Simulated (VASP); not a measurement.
Runs of VASP 6.6.1 on Mg16O15 (a cell with a defect). The cell holds a defect, 31 atoms: a = 7.367 Å, b = 7.367 Å, c = 7.367 Å, α = 109.47°, β = 109.47°, γ = 109.47°. 

| level | potentials or basis | k mesh | cutoff (eV) | smearing | gap on the mesh (eV) | pressure (GPa) | largest force (eV/Å) |
| --- | --- | --- | --- | --- | --- | --- | --- |
| PBE | VASP PAW PBE potentials, release 64 (Mg, O) | 1 × 1 × 1, shifted | 520 | gaussian 0.01 eV | (a) | (b) | 0.03 |
| PBE | VASP PAW PBE potentials, release 64 (Mg, O) | 1 × 1 × 1 | 520 | fermi-dirac 0.01 eV | 3.81 | 0.8 | 0.42 |
| r2SCAN | VASP PAW PBE potentials, release 64 (Mg, O) | 1 × 1 × 1, shifted | 580 | fermi-dirac 0.01 eV | 4.23 | (c) | 0.16 |
| LDA | VASP PAW LDA potentials, release 64 (Mg, O) | 1 × 1 × 1, shifted | 520 | fermi-dirac 0.01 eV | 3.59 | -10.3 | 0.21 |

Alike in all rows: task single point; no spin polarisation; cell as given.

Q: Fill in the values left out.

A: (a) 3.72; (b) 0.2; (c) -5.4.

Caveats: all runs use coarse meshes; the PAW data sets were made with another functional, which shifts forces and pressure a little (at least some runs).

A k mesh can miss the band edges.

Wall time of the runs with 31 atoms in the input: PBE single point (2 runs), 2.4 to 2.8 min each on one MPI rank of Intel Xeon 8259CL; LDA single point, 2.8 min on one MPI rank of Intel Xeon 8259CL; r2SCAN single point, 6.2 min on one MPI rank of Intel Xeon (Emerald Rapids). Each time covers all that its run computed. The hosts were shared with other jobs, which can slow a run.
